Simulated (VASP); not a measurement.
A run of VASP 6.6.1:

Contents of INCAR:

```
SYSTEM = CsMgF3
ALGO = Normal
EDIFF = 1E-7
ENCUT = 520
GGA = PS
ISIF = 2
ISMEAR = 0
LASPH = .True.
LCHARG = .True.
LELF = .True.
LREAL = .False.
LVHAR = .True.
LWAVE = .False.
NBANDS = 24
NELM = 100
PREC = Accurate
SIGMA = 0.05
```

KPOINTS

```
k-points
0
Gamma
  6 6 6
  0 0 0
```

POSCAR

```
CsMgF3
1.0
    4.2523070000      0.0000000000      0.0000000000
    0.0000000000      4.2523070000      0.0000000000
    0.0000000000      0.0000000000      4.5712300250
Cs Mg F
1 1 3
Direct
    0.0000000000      0.0000000000      0.0000000000
    0.5000000000      0.5000000000      0.5000000000
    0.0000000000      0.5000000000      0.5000000000
    0.5000000000      0.0000000000      0.5000000000
    0.5000000000      0.5000000000      0.0000000000
```

Potentials or basis: VASP PAW PBE potentials, release 64 (Cs_sv, Mg, F).

The run is started by

```bash
$ cat potpaw_PBE.64/Cs_sv/POTCAR potpaw_PBE.64/Mg/POTCAR potpaw_PBE.64/F/POTCAR > POTCAR
$ mpirun -np 1 vasp_std > vasp.out
```

Hardware: 1 thread of Intel(R) Xeon(R) 6975P-C (Granite Rapids), on a shared host.

Question: How long does it take, and how much memory?

Answer: Wall time 25 s on 1 thread of Intel(R) Xeon(R) 6975P-C (Granite Rapids) (shared host), peak memory 0.23 GiB. Counts: scf iterations 15, k points 40.
